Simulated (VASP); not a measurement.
**HC12: single point with PBE**

HC12, a wire with vacuum:

```
C H
1.0
     4.93269    0.00000    0.00000
    -1.23317    8.78588    0.00000
     0.00000    0.00000   20.29071
C H
12 1
Direct
  0.01970 0.07880 0.19713
  0.51970 0.07880 0.19713
  0.27463 0.09850 0.23117
  0.77463 0.09850 0.23117
  0.28448 0.13790 0.29924
  0.78448 0.13790 0.29924
  0.03930 0.15720 0.33240
  0.53930 0.15720 0.33240
  0.04968 0.19872 0.40354
  0.54968 0.19872 0.40354
  0.30407 0.21631 0.43324
  0.80407 0.21631 0.43324
  0.30407 0.21631 0.48710
```

```yaml
Program: VASP 6.6.1
Task: single point
Functional: PBE
Potentials_or_basis: VASP PAW PBE potentials, release 64 (C, H)
Cutoff: 520 eV
k_mesh: 6 × 3 × 1
Occupations: gaussian, width 0.1 eV
Spin: no spin polarisation
Dipole_correction: yes
Further_INCAR_settings: ALGO = Normal; EDIFF = 1e-07; NBANDS = 36
```

```yaml
Largest_force: 3.877 eV/Å
Band_gap_on_the_k_mesh: zero (an odd number of electrons rules out a gap without spin polarisation)
```

Forces in eV/Å, atoms in the order of the input:
```
C   -0.171  0.446  1.822
C    0.171  0.446  1.822
C    0.000 -0.936 -3.762
C    0.000 -0.742 -2.932
C    0.000  0.362  1.520
C    0.000  0.295  1.150
C   -0.160  0.224  0.336
C    0.160  0.224  0.336
C   -0.633 -0.280 -1.939
C    0.633 -0.280 -1.939
C    0.000 -0.549  2.161
C    0.000  0.134  1.408
H    0.000  0.655  0.017
```

Levels at points of the mesh, in eV from the Fermi level:
| k point | band 20 | band 21 | band 22 | band 23 | band 24 | band 25 | band 26 | band 27 | band 28 | band 29 |
| --- | --- | --- | --- | --- | --- | --- | --- | --- | --- | --- |
| (0.00, 0.00, 0.00) | -3.06 | -2.17 | -2.11 | -0.45 | -0.31 | 0.13 | 0.33 | 0.92 | 2.26 | 2.78 |
| (0.50, 0.00, 0.00) | -3.80 | -3.74 | -1.81 | -1.68 | -0.13 | -0.05 | -0.01 | 2.70 | 2.95 | 5.20 |

Run time: 7.8 min on 1 thread of Intel(R) Xeon(R) 6975P-C (Granite Rapids), on a shared host, peak memory 0.98 GiB.

Caveat: an odd number of electrons without spin polarisation forces a metal; a magnetic or distorted state may lie lower.
